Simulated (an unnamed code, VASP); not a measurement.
Two plane-wave programs on YMn3

INCAR

```
SYSTEM = YMn3
PREC = Accurate
ENCUT = 520
EDIFF = 1E-6
ISMEAR = 0
SIGMA = 0.05
LREAL = .FALSE.
LASPH = .TRUE.
NELM = 150
ALGO = Normal
ISIF = 2
LWAVE = .FALSE.
LCHARG = .TRUE.
ISPIN = 2
MAGMOM = 0 3.65 3.65 3.65
LORBIT = 11
LMAXMIX = 4
GGA = PE
LELF = .TRUE.
LVHAR = .TRUE.
NBANDS = 37
```

KPOINTS

```
regular mesh
0
G
  8 8 8
  0 0 0
```

Contents of POSCAR:

```
YMn3
1.0
    4.1341120424      0.0000000000      0.0000000000
    0.0000000000      4.1341120424      0.0000000000
    0.0000000000      0.0000000000      4.1341120424
Y Mn
1 3
Direct
    0.0000000000      0.0000000000      0.0000000000
    0.0000000000      0.5000000000      0.5000000000
    0.5000000000      0.5000000000      0.0000000000
    0.5000000000      0.0000000000      0.5000000000
```

Input for the unnamed code:

```yaml
crystal:
  lattice:
    - [4.1341120424, 0.0, 0.0]
    - [0.0, 4.1341120424, 0.0]
    - [0.0, 0.0, 4.1341120424]
  atoms:
    - { symbol: "Y", position: [0.0, 0.0, 0.0] }
    - { symbol: Mn, position: [0.0, 0.5, 0.5], spin: 3.65 }
    - { symbol: Mn, position: [0.5, 0.5, 0.0], spin: 3.65 }
    - { symbol: Mn, position: [0.5, 0.0, 0.5], spin: 3.65 }
basis:
  ecutwfc: 420
  ecutrho_ratio: 4
kpoints:
  mp_grid: { grid: [8, 8, 8] }
hamiltonian:
  xc: pbe
scf:
  occupations: { method: gaussian, width: 0.05 }
output:
  forces: true
  stress: true
  eigenvalues: true
  populations: true
magnetization:
  spin_polarized: true
```

Alike in both runs: task single point; functional PBE; k mesh 8 × 8 × 8; occupations gaussian, width 0.05 eV; collinear spin.

```csv
,VASP,unnamed code
version,VASP 6.6.1,unnamed code
potentials or method,"VASP PAW PBE potentials, release 64 (Y_sv, Mn_pv)","scalar-relativistic, plane waves, PAW"
plane-wave cutoff (eV),520,420
valence electrons in the cell,50,56
```

|  | VASP | unnamed code | unnamed code less VASP |
| --- | --- | --- | --- |
| gap on the k mesh at the Fermi level (eV) | none | none | - |
| pressure (GPa) | -1.7 | -1.6 | +0.08 |
| net moment per atom (μB) | 2.47 | 2.47 | 0.000 |
| size of the moment on the site where the two differ most (μB) | 0.24 | 0.18 | -0.067 |

Site moments also hang on the region over which each program counts them. A gap of «none» marks a metal or a gap that the smearing closes. With one functional, cell and mesh, what is left measures potentials, basis and numerics. VASP's potentials hold 50 valence electrons a cell and the unnamed code's 56, so a difference there can come from the potentials and not from the codes.

How long it took:

- unnamed code: 18 s of wall time on 2 threads of an Arm Neoverse N1, started by `dft run input.yaml --threads 2 --pin off --max-ram 2662MiB --backend cpu --events-out ev --progress --plain --runs-dir out`.

Each run was timed once on a shared host, so it is rough. A run may also have computed things that aren't shown. The unnamed code was a development build. These times show the scale of the cost.
